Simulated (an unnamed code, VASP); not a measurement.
## LaI2: VASP beside the unnamed code

File POSCAR:

```
LaI2
1.0
    4.3424080172      0.0000000000      0.0000000000
   -2.1712040086      3.7606356565      0.0000000000
    0.0000000000      0.0000000000     20.1621000000
La I
1 2
Direct
    0.0000000000      0.0000000000      0.5000000000
    0.3333333333      0.6666666667      0.6032160927
    0.3333333333      0.6666666667      0.3967839073
```

Contents of INCAR.step1:

```
SYSTEM = LaI2
ALGO     = Normal         ! electronic algorithm
DIPOL    = 0.5 0.5 0.500
EDIFF    = 1E-5           ! SCF threshold, eV
ENCUT    = 440            ! plane-wave cutoff, eV
GGA      = PE             ! functional
GGA_COMPAT= .FALSE.      
IDIPOL   = 3            
ISMEAR   = -1             ! smearing method
LASPH    = .TRUE.         ! aspherical terms in the spheres
LCHARG   = .FALSE.        ! write CHGCAR
LDIPOL   = .TRUE.       
LMAXMIX  = 6              ! l up to which the mixer works
LREAL    = .FALSE.        ! projectors in reciprocal space
LWAVE    = .TRUE.         ! write WAVECAR
NBANDS   = 20             ! bands
NELM     = 200            ! most SCF steps
NELMDL   = -8           
PREC     = Accurate       ! precision mode
SIGMA    = 0.03           ! smearing width, eV
```

File INCAR.step2:

```
SYSTEM = LaI2
ALGO     = Normal         ! electronic algorithm
DIPOL    = 0.5 0.5 0.500
EDIFF    = 1E-8           ! SCF threshold, eV
ENCUT    = 440            ! plane-wave cutoff, eV
GGA_COMPAT= .FALSE.      
IDIPOL   = 3            
ISIF     = 2              ! what is computed and relaxed
ISMEAR   = -1             ! smearing method
ISTART   = 1            
LASPH    = .TRUE.         ! aspherical terms in the spheres
LCHARG   = .FALSE.        ! write CHGCAR
LDIPOL   = .TRUE.       
LEFG     = .TRUE.       
LMAXMIX  = 6              ! l up to which the mixer works
LMIXTAU  = .TRUE.       
LREAL    = .FALSE.        ! projectors in reciprocal space
LWAVE    = .FALSE.        ! write WAVECAR
METAGGA  = R2SCAN         ! meta-GGA
NBANDS   = 20             ! bands
NELM     = 200            ! most SCF steps
PREC     = Accurate       ! precision mode
SIGMA    = 0.03           ! smearing width, eV
```

The input KPOINTS:

```
k-points
0
G
  9 9 1
  0 0 0
```

Input for the unnamed code:

```yaml
crystal:
  lattice:
    - [4.3424080172, 0.0, 0.0]
    - [-2.1712040086, 3.7606356565, 0.0]
    - [0.0, 0.0, 20.1621]
  atoms:
    - { symbol: La, position: [0.0, 0.0, 0.5] }
    - { symbol: I, position: [0.3333333333, 0.6666666667, 0.6032160927] }
    - { symbol: I, position: [0.3333333333, 0.6666666667, 0.3967839073] }
kpoints:
  mp_grid: { grid: [9, 9, 1] }
  band_path:
    path:
      - [0.0, 0.0, 0.0]
      - [0.5, 0.0, 0.0]
      - [0.3333333333, 0.3333333333, 0.0]
      - [0.0, 0.0, 0.0]
      - [0.0, 0.0, 0.5]
      - [0.5, 0.0, 0.5]
      - [0.3333333333, 0.3333333333, 0.5]
      - [0.0, 0.0, 0.5]
      - [0.5, 0.0, 0.5]
    npoints: 8
scf:
  occupations: { method: fermi_dirac, width: 0.03 }
hamiltonian:
  xc: r2scan
  pseudopotentials: { kind: paw }
output:
  forces: true
  stress: true
  eigenvalues: true
  efg: { contact_densities: true }
  populations: true
  write_density: true
  write_potential: true
  elf: true
  volumetric_format: npy
efield:
  axis: 3
  amplitude: 0
  dipole_correction: true
```

Alike in both runs: task electric field gradients; functional r2SCAN; k mesh 9 × 9 × 1; occupations fermi-dirac, width 0.03 eV; no spin polarisation.

|  | VASP | unnamed code |
| --- | --- | --- |
| version | VASP 6.6.1 | unnamed code |
| potentials or method | VASP PAW PBE potentials, release 64 (La, I) | PAW with the unnamed code's default frozen-core files, scalar-relativistic |
| plane-wave cutoff (eV) | 440 | 500 |
| valence electrons in the cell | 25 | 45 |

VASP gave:

* rms of the force components (eV/Å): 0.001
* size of Vzz on the site where it differs most (V/Å²): 15.6

**Question.** Estimate the unnamed code's values.

**Answer.** rms of the force components (eV/Å): 0.004; size of Vzz on the site where it differs most (V/Å²): 13.2.

VASP's potentials were made for PBE, not for r2SCAN. Atom by atom the forces differ by 0.005 eV/Å (rms over components). With one functional, cell and mesh, what is left measures potentials, basis and numerics. VASP's potentials hold 25 valence electrons a cell and the unnamed code's 45, so a difference there can come from the potentials and not from the codes. The unnamed code's warnings: xc potential rough in thin density.

Spin-orbit coupling is off throughout.

Cost of the runs:

|  | VASP | unnamed code |
| --- | --- | --- |
| wall time | not given | 43 s |
| run on | 1 core | 2 threads |
| processor | Intel Xeon 8259CL | Arm Neoverse V1 |
| launch command | `mpirun -np 1 vasp_std > vasp.out` | `dft run input.yaml --threads 2 --pin off --max-ram 4096MiB --backend cpu --events-out ev --progress --plain --runs-dir out` |

Each run was timed once on a host shared with other jobs, which can slow it. A time includes anything else that the run computed. The unnamed code was a development build.
